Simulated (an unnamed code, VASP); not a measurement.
RbZnOs in VASP and in the unnamed code

Contents of INCAR:

```
ALGO     = Normal         # electronic algorithm
EDIFF    = 1E-7           # SCF threshold, eV
EDIFFG   = -0.04          # ionic threshold
ENCUT    = 600            # plane-wave cutoff, eV
GGA      = PE             # functional
IBRION   = 2              # ionic algorithm
ISIF     = 3              # what is computed and relaxed
ISMEAR   = 0              # smearing method
LASPH    = T              # aspherical terms in the spheres
LCHARG   = F              # write CHGCAR
LREAL    = F              # projectors in reciprocal space
LWAVE    = F              # write WAVECAR
NELM     = 60             # most SCF steps
NSW      = 90             # ionic steps
PREC     = Accurate       # precision mode
SIGMA    = 0.1            # smearing width, eV
```

KPOINTS

```
k-points
0
Gamma
  4 4 4
```

The input POSCAR:

```
RbZnOs
1.0
    3.9296528800      0.0000000000      0.0000000000
    0.0000000000      3.9296528800      0.0000000000
    0.0000000000      0.0000000000      5.4780995400
Rb Zn Os
1 1 1
Direct
    0.5000000000      0.5000000000      0.0000000000
    0.0000000000      0.0000000000      0.0000000000
    0.5000000000      0.5000000000      0.5000000000
```

Input for the unnamed code:

```yaml
crystal:
  lattice:
    - [3.92965288, 0.0, 0.0]
    - [0.0, 3.92965288, 0.0]
    - [0.0, 0.0, 5.47809954]
  atoms:
    - { symbol: Rb, position: [0.5, 0.5, 0.0] }
    - { symbol: Zn, position: [0.0, 0.0, 0.0] }
    - { symbol: Os, position: [0.5, 0.5, 0.5] }
basis:
  ecutwfc: 420
kpoints:
  mp_grid: { grid: [4, 4, 4] }
hamiltonian:
  xc: pbe
scf:
  occupations: { method: gaussian, width: 0.1 }
  lower_state_search: "off"
output:
  forces: true
  stress: true
  eigenvalues: true
relax:
  adjacent_minimum: "off"
  f_tol: 0.04
  max_steps: 70
  cell: { stress_tol: 0.4 }
```

Alike in both runs: task relaxation of cell and atoms; functional PBE; k mesh 4 × 4 × 4; occupations gaussian, width 0.1 eV; no spin polarisation.

```csv
,VASP,unnamed code
version,VASP 6.6.1,unnamed code
potentials or method,"VASP PAW PBE potentials, release 64 (Rb_sv, Zn, Os), cutoff 600 eV","scalar-relativistic, plane waves, PAW"
valence electrons in the cell,29,37
```

The unnamed code gave:

| Property | Result |
| --- | --- |
| gap on the k mesh at the Fermi level, each at its own relaxed structure (eV) | none |
| relaxed volume (Å³/atom) | 41.08 |
| relaxed cell length with the largest relative difference (Å) | 4.560 |

Q: What did VASP give for the same quantities?

A: gap on the k mesh at the Fermi level, each at its own relaxed structure (eV): none; relaxed volume (Å³/atom): 41.44; relaxed cell length with the largest relative difference (Å): 4.575.

A gap of «none» marks a metal or a gap that the smearing closes. VASP's potentials hold 29 valence electrons a cell and the unnamed code's 37, so a difference there can come from the potentials and not from the codes.

The k mesh is coarse, so the values compare programs but aren't converged. Neither program's run includes spin-orbit coupling. Noted on VASP's run: the volume moved by over 15 %.

Run times:

|  | VASP | unnamed code |
| --- | --- | --- |
| wall time | not given | 23 s |
| run on | 1 core | 1 thread |
| processor | Intel Xeon Platinum 8259CL (Skylake/Cascade Lake) | Arm Neoverse V2 |
| launch command | `mpirun -np 1 vasp_std > vasp.out` | `dft run input.yaml --threads 1 --pin off --max-ram 2048MiB --backend cpu --events-out ev --progress --plain --runs-dir out` |

Each time is that of a single run on a shared host, so it is rough. The unnamed code's time covers its whole relaxation, of 8 steps. The unnamed code was a development build. These times show the scale of the cost.
